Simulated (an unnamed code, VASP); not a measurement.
Al8H in VASP and in the unnamed code

```
Al H
1.0
     5.71352    0.00000    0.00000
     0.00000    8.08013    0.00000
     0.00000    0.00000   22.24328
Al H
16 2
Direct
  0.25000 0.25000 0.17983
  0.25000 0.75000 0.17983
  0.75000 0.25000 0.17983
  0.75000 0.75000 0.17983
  0.00000 0.00000 0.24405
  0.00000 0.50000 0.24405
  0.50000 0.00000 0.24405
  0.50000 0.50000 0.24405
  0.25000 0.25000 0.31026
  0.25000 0.75000 0.31026
  0.75000 0.25000 0.31026
  0.75000 0.75000 0.31026
  0.00000 0.00000 0.37060
  0.00000 0.50000 0.37060
  0.50000 0.00000 0.37060
  0.50000 0.50000 0.37060
  0.75000 0.90749 0.41960
  0.75000 0.09251 0.41960
```

Alike in both runs: task single point; functional PBE; k mesh 5 × 4 × 1; occupations gaussian, width 0.1 eV; no spin polarisation.

```csv
,VASP,unnamed code
version,VASP 6.6.1,unnamed code
potentials or method,"VASP PAW PBE potentials, release 64 (Al, H)","scalar-relativistic, plane waves, PAW"
plane-wave cutoff (eV),520,420
valence electrons in the cell,50,50
```

|  | VASP | unnamed code | unnamed code less VASP |
| --- | --- | --- | --- |
| gap on the k mesh at the Fermi level (eV) | none | none | - |
| rms of the force components (eV/Å) | 0.265 | 0.265 | +0.0003 |

Atom by atom the forces differ by 0.002 eV/Å (rms over components). A gap of «none» marks a metal or a gap that the smearing closes. With one functional, cell and mesh, what is left measures potentials, basis and numerics.

Time and hardware:

- unnamed code: 36 s of wall time on 1 thread of an Arm Neoverse V2, started by `dft run input.yaml --threads 1 --pin off --max-ram 3072MiB --backend cpu --events-out ev --progress --plain --runs-dir out`.

Each time is that of a single run on a host shared with other jobs, which can slow it. A time includes anything else that the run computed. The unnamed code was a development build.
